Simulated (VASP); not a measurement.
# C in VASP: single point with PBEsol

Aim: the single point of C with PBEsol.

Everything below comes from runs of VASP 6.6.1. Logs are shortened: lines on timing, memory, paths and dates and some standing lists are left out, and cuts for length are marked.

## Step 1: The cell of the first run

The cell holds a slab with vacuum, 10 atoms: a = 2.513 Å, b = 2.513 Å, c = 21.996 Å, α = 90.00°, β = 90.00°, γ = 90.00°.

## Step 2: Single point, PBEsol

File INCAR:

```
PREC     = Accurate       # precision mode
ENCUT    = 520            # plane-wave cutoff, eV
EDIFF    = 1E-6           # SCF threshold, eV
ISMEAR   = 0              # smearing method
SIGMA    = 0.03           # smearing width, eV
LREAL    = False          # projectors in reciprocal space
LASPH    = True           # aspherical terms in the spheres
NELM     = 120            # most SCF steps
ALGO     = Normal         # electronic algorithm
ISIF     = 2              # what is computed and relaxed
LWAVE    = False          # write WAVECAR
LCHARG   = False          # write CHGCAR
LDIPOL   = True         
IDIPOL   = 3            
DIPOL    = 0.5 0.5 0.500
GGA      = PS             # functional
NBANDS   = 31             # bands
GGA_COMPAT= False        
NELMDL   = -8
```

File KPOINTS:

```
Automatic mesh
0
Gamma
  10 10 1
```

File POSCAR:

```
C
1.0
    2.5129218805      0.0000000000      0.0000000000
    0.0000000000      2.5129218805      0.0000000000
    0.0000000000      0.0000000000     21.9960685907
C
10
Direct
    0.0000000000      0.0000000000      0.3218336651
    0.0000000000      0.5000000000      0.3574384322
    0.5000000000      0.5000000000      0.3993964644
    0.5000000000      1.0000000000      0.4392593306
    0.0000000000      0.0000000000      0.4798732438
    0.0000000000      0.5000000000      0.5201267188
    0.5000000000      0.5000000000      0.5607406576
    0.5000000000      0.0000000000      0.6006035252
    0.0000000000      0.0000000000      0.6425616005
    0.0000000000      0.5000000000      0.6781663618
```

Potentials or basis: VASP PAW PBE potentials, release 64 (C).

On the command line:

```bash
cat potpaw_PBE.64/C/POTCAR > POTCAR
mpirun -np 1 vasp_std > vasp.out
```

OUTCAR:

```text
PREC = Accurate
   ENCUT = 520
   EDIFF = 1E-6
   ISMEAR = 0
   LREAL = False
   LASPH = True
   NELM = 120
   ISIF = 2
   GGA = PS
   NELMDL = -8

 ion  position               nearest neighbor table
   1  0.000  0.000  0.322-   2 1.48   2 1.48
   2  0.000  0.500  0.357-   1 1.48   1 1.48   3 1.56   3 1.56
   3  0.500  0.500  0.399-   4 1.53   4 1.53   2 1.56   2 1.56
   4  0.500  0.000  0.439-   3 1.53   3 1.53   5 1.54   5 1.54
   5  0.000  0.000  0.480-   6 1.54   6 1.54   4 1.54   4 1.54
   6  0.000  0.500  0.520-   5 1.54   5 1.54   7 1.54   7 1.54
   7  0.500  0.500  0.561-   8 1.53   8 1.53   6 1.54   6 1.54
   8  0.500  0.000  0.601-   7 1.53   7 1.53   9 1.56   9 1.56
   9  0.000  0.000  0.643-  10 1.48  10 1.48   8 1.56   8 1.56
  10  0.000  0.500  0.678-   9 1.48   9 1.48

  LATTYP: Found a simple tetragonal cell.
 ALAT       =     2.5129218805
 C/A-ratio  =     8.7531843952

  Lattice vectors:

 A1 = (   2.5129218805,   0.0000000000,   0.0000000000)
 A2 = (   0.0000000000,   2.5129218805,   0.0000000000)
 A3 = (   0.0000000000,   0.0000000000,  21.9960685907)

Analysis of symmetry for initial positions (statically):
=====================================================================
 Subroutine PRICEL returns:
 Original cell was already a primitive cell.

 Routine SETGRP: Setting up the symmetry group for a
 simple tetragonal supercell.

 Subroutine GETGRP returns: Found  8 space group operations
 (whereof  4 operations were pure point group operations)
 out of a pool of 16 trial point group operations.

The static configuration has the point symmetry C_2v.
 The point group associated with its full space group is D_2h.

Analysis of symmetry for dynamics (positions and initial velocities):
=====================================================================
 Subroutine PRICEL returns:
 Original cell was already a primitive cell.

 Routine SETGRP: Setting up the symmetry group for a
 simple tetragonal supercell.

 Subroutine GETGRP returns: Found  8 space group operations
 (whereof  4 operations were pure point group operations)
 out of a pool of 16 trial point group operations.

The dynamic configuration has the point symmetry C_2v.
 The point group associated with its full space group is D_2h.

 Subroutine INISYM returns: Found  8 space group operations
 (whereof  4 operations are pure point group operations),
 and found     1 'primitive' translations

----------------------------------------------------------------------------------------

[... 126 lines left out ...]
   IMIX   =      4    mixing-type and parameters
     AMIX     =   0.40;   BMIX     =  1.00
     AMIX_MAG =   1.60;   BMIX_MAG =  1.00
  volume/ion in A,a.u.               =      13.89        93.73
  Fermi-wavevector in a.u.,A,eV,Ry     =   1.081087  2.042957 15.901785  1.168748
  Thomas-Fermi vector in A             =   2.217094
   LORBIT       =      0    0 simple, 1 ext, 2 COOP (PROOUT), +10 PAW based schemes
   GGA     = PS    functional components
   LHFCALC =     F    Hartree Fock is set to
   AEXX    =    0.0000 exact exchange contribution
   IVDW    =     0    specifies the selected vdW correction
   LEPSILON=     F    determine dielectric tensor
   LRPA    =     F    only Hartree local field effects (RPA)
 non-spin polarized calculation
 Gauss-broadening in eV      SIGMA  =   0.03
  energy-cutoff  :      520.00
  volume of cell :      138.90
 maximum number of plane-waves:      3797
   NGX =  9   NGY =  9   NGZ = 81

 dipolmoment           0.000000      0.000000     -0.000000 electrons x Angstroem

 number of electron      40.0000004 magnetization

 dipolmoment           0.000000      0.000000      0.000012 electrons x Angstroem

 Free energy of the ion-electron system (eV)
  ---------------------------------------------------
  ext. energy  EPLUGINS =         0.00000000
  ---------------------------------------------------
  free energy    TOTEN  =       -89.21917295 eV

  energy without entropy =      -89.21809013  energy(sigma->0) =      -89.21863154

 E-fermi :  -0.2486     XC(G=0):  -6.4089

 val. band max:       -0.2495258288   @ k =   0.5000   0.4000   0.0000
 cond. band min:      -0.2291833369   @ k =   0.1000   0.0000   0.0000
 fundamental gap:      0.0203424918
 Fermi energy:        -0.2485929754

 k-point     1 :       0.0000    0.0000    0.0000
  band No.  band energies     occupation
      1     -21.9499      2.00000
      2     -20.8528      2.00000
      3     -19.2115      2.00000
      4     -17.0080      2.00000
      5     -14.2460      2.00000
      6     -11.1391      2.00000
[... 805 lines left out ...]
     30      10.4413      0.00000
     31      10.8968      0.00000

 [... further k-points ...]

------------------------ aborting loop because EDIFF is reached ----------------------------------------

 vacuum level on the upper side and lower side of the slab       (xc-potential included)        -0.193        -0.194

  FORCE on cell =-STRESS in cart. coord.  units (eV):
  Direction    XX          YY          ZZ          XY          YZ          ZX
  --------------------------------------------------------------------------------------
  -------------------------------------------------------------------------------------
  Total       -7.3609376      0.4403622      0.3675353      0.0000000      0.0000000      0.0000000
  in kB      -84.9064494      5.0794607      4.2394211      0.0000000      0.0000000      0.0000000
  external PRESSURE =     -25.1958558 kB  Pullay stress =       0.0000000 kB

 VOLUME and BASIS-vectors are now :
 -----------------------------------------------------------------------------
  energy-cutoff  :      520.00
  volume of cell :      138.90
      direct lattice vectors                 reciprocal lattice vectors
     2.512921880  0.000000000  0.000000000     0.397943131  0.000000000  0.000000000
     0.000000000  2.512921880  0.000000000     0.000000000  0.397943131  0.000000000
     0.000000000  0.000000000 21.996068591     0.000000000  0.000000000  0.045462670

 POSITION                                       TOTAL-FORCE (eV/Angst)
 -----------------------------------------------------------------------------------
      0.00000      0.00000      7.07908         0.000000      0.000000     -0.062296
      0.00000      1.25646      7.86224         0.000000      0.000000      0.010715
      1.25646      1.25646      8.78515         0.000000      0.000000     -0.003993
      1.25646      0.00000      9.66198         0.000000      0.000000      0.002286
      0.00000      0.00000     10.55532         0.000000      0.000000     -0.002470
      0.00000      1.25646     11.44074         0.000000      0.000000      0.002470
      1.25646      1.25646     12.33409         0.000000      0.000000     -0.002286
      1.25646      0.00000     13.21092         0.000000      0.000000      0.003993
      0.00000      0.00000     14.13383         0.000000      0.000000     -0.010715
      0.00000      1.25646     14.91699         0.000000      0.000000      0.062296
 -----------------------------------------------------------------------------------
    total drift:                                0.000000      0.000000      0.002211

  FREE ENERGIE OF THE ION-ELECTRON SYSTEM (eV)
  ---------------------------------------------------
  free  energy   TOTEN  =       -89.2191729483 eV

  energy  without entropy=      -89.2180901259  energy(sigma->0) =      -89.21863154

 vacuum level on the upper side and lower side of the slab         6.896         6.896
```

stdout:

```text
POSCAR found type information on POSCAR C
 POSCAR found :  1 types and      10 ions
 scaLAPACK will be used
 -----------------------------------------------------------------------------
|                                                                             |
|                                                                             |
|     You enforced a specific xc type in the INCAR file but a different       |
|     I HOPE YOU KNOW WHAT YOU ARE DOING!                                     |
|                                                                             |
 -----------------------------------------------------------------------------

 LDA part: xc-table for (Slater+PW92), standard interpolation
 POSCAR, INCAR and KPOINTS ok, starting setup
 FFT: planning ... GRIDC
 FFT: planning ... GRID_SOFT
 FFT: planning ... GRID
 WAVECAR not read
 entering main loop
```

It took 5.6 min on 1 thread of Intel Xeon 8481C, shared host; peak memory 0.29 GiB.

Results:

```yaml
Free_energy: -89.2192 eV
Largest_force: 0.062 eV/Å
Band_gap_on_the_k_mesh: zero (bands 20 and 21 overlap by 0.39 eV)
```

Forces on the atoms (eV/Å):
```
C    0.000  0.000 -0.062
C    0.000  0.000  0.011
C    0.000  0.000 -0.004
C    0.000  0.000  0.002
C    0.000  0.000 -0.002
C    0.000  0.000  0.002
C    0.000  0.000 -0.002
C    0.000  0.000  0.004
C    0.000  0.000 -0.011
C    0.000  0.000  0.062
```

Caveat: the PAW data sets were made with another functional, which shifts forces and pressure a little.

The gap in the log of VASP goes by the Fermi energy; the results here count the filled bands.